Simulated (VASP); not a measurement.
CsHfAs, 6 atoms in the cell. Symmetry: P4/nmm, No. 129, tetragonal system. The conventional cell has a = 4.811 Å, b = 4.811 Å, c = 8.095 Å, α = 90.00°, β = 90.00°, γ = 90.00°. As (site symmetry 4mm) has 4 Hf at 2.96 Å and 5 Cs at 3.46 to 3.60 Å within 3.9 Å. Hf (site symmetry -4m2) has 4 As at 2.96 Å and 4 Hf at 3.40 Å and 4 Cs at 3.78 Å within 3.9 Å. Within 4.9 Å of Cs (site symmetry 4mm) lie 6 As at 3.46 to 4.64 Å and 4 Hf at 3.78 Å and 8 Cs at 4.09 to 4.81 Å. 

- Program: VASP 6.6.1
- Task: single point
- Functional: PBE
- Potentials or basis: VASP PAW PBE potentials, release 64 (As, Hf_pv, Cs_sv)
- Cutoff: 500 eV
- k mesh: 7 × 7 × 4
- Occupations: fermi-dirac, width 0.0384 eV
- Spin: no spin polarisation
- Dipole correction: no
- Further INCAR settings: ALGO = Normal; EDIFF = 1e-06; NBANDS = 33

Potentials or basis: VASP PAW PBE potentials, release 64 (As, Hf_pv, Cs_sv).

Command:

```sh
$ cat potpaw_PBE.64/As/POTCAR potpaw_PBE.64/Hf_pv/POTCAR potpaw_PBE.64/Cs_sv/POTCAR > POTCAR
$ mpirun -np 1 vasp_std > vasp.out
```

Hardware: 1 thread of Intel Xeon 8481C, with other jobs on the host.

Question: Estimate the wall time of this run.

Answer: Run time: 2.7 min on 1 thread of Intel Xeon 8481C (shared host), peak memory 0.37 GiB. Counts: scf iterations 15, k points 30.
